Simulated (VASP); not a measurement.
Set up this calculation in VASP 6.6.1, as the native input.

```
Task                   : relaxation of cell and atoms
Functional             : PBE
Potentials or basis    : VASP PAW PBE potentials, release 64 (Rb_sv, Mg)
Cutoff                 : 600 eV
k mesh                 : 12 × 12 × 12
Occupations            : gaussian, width 0.1 eV
Spin                   : no spin polarisation
Dipole correction      : no
Further INCAR settings : ALGO = Fast; EDIFF = 1e-06; IBRION = 2; EDIFFG = -0.01; NSW = 100; ISIF = 3
```

The structure of RbMg2 lies in POSCAR:

```
RbMg2
1.0
    5.8264860366      0.0000000000      0.0000000000
   -2.9132430184      5.0458849226      0.0000000000
    0.0000000000      0.0000000000      4.0981416920
Rb Mg
1 2
Direct
    0.0000000000      0.0000000000      0.0000000000
    0.3333333333      0.6666666667      0.5000000000
    0.6666666667      0.3333333333      0.5000000000
```

The input as run:

INCAR

```
PREC = Accurate
ENCUT = 600
EDIFF = 1E-6
ISMEAR = 0
SIGMA = 0.1
LREAL = False
LASPH = True
NELM = 100
ALGO = Fast
ISIF = 3
LWAVE = False
LCHARG = False
GGA = PE
IBRION = 2
NSW = 100
EDIFFG = -0.01
```

KPOINTS

```
Automatic mesh
0
Gamma
  12 12 12
```

Potentials or basis: VASP PAW PBE potentials, release 64 (Rb_sv, Mg).

Command:

```bash
$ cat potpaw_PBE.64/Rb_sv/POTCAR potpaw_PBE.64/Mg/POTCAR > POTCAR
$ mpirun -np 1 vasp_std > vasp.out
```

Results of the run:

```json
{"Relaxed volume": "36.81 Å³/atom", "Relaxed cell": "a = 5.919 Å, b = 5.919 Å, c = 3.640 Å, α = 90.00°, β = 90.00°, γ = 120.00°", "Space group after relaxing (to 0.1 Å)": "P6/mmm (No. 191)", "Energy gained by relaxing": "5.7 meV/atom", "Ionic steps": "13", "Pressure after relaxing": "0.0 GPa", "Band gap on the k mesh": "zero (an odd number of electrons rules out a gap without spin polarisation)"}
```

It took 46 min on 1 thread of Intel Xeon 8259CL, with other jobs on the host, peak memory 0.44 GiB.
